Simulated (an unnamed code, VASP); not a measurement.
## Ca: VASP beside the unnamed code

```
Ca
1.0
     1.99292   -3.43936    0.00000
     1.99292    3.43936    0.00000
     0.00000    0.00000    6.48926
Ca
2
Direct
  0.82086 0.17914 0.25000
  0.17914 0.82086 0.75000
```

Alike in both runs: task single point; functional PBE; k mesh 12 × 12 × 8; occupations gaussian, width 0.1 eV; no spin polarisation.

```csv
,VASP,unnamed code
version,VASP 6.6.1,unnamed code
potentials or method,"VASP PAW PBE potentials, release 64 (Ca_sv)","scalar-relativistic, plane waves, PAW"
plane-wave cutoff (eV),520,420
valence electrons in the cell,20,20
```

|  | VASP | unnamed code | unnamed code less VASP |
| --- | --- | --- | --- |
| gap on the k mesh at the Fermi level (eV) | none | none | - |
| pressure (GPa) | -0.8 | -0.8 | -0.01 |
| traceless stress, the component that is largest in VASP (GPa) | -0.31 | -0.31 | +0.002 |
| rms of the force components (eV/Å) | 0.028 | 0.028 | +0.0001 |

Atom by atom the forces differ by 0.000 eV/Å (rms over components). A gap of «none» marks a metal or a gap that the smearing closes.
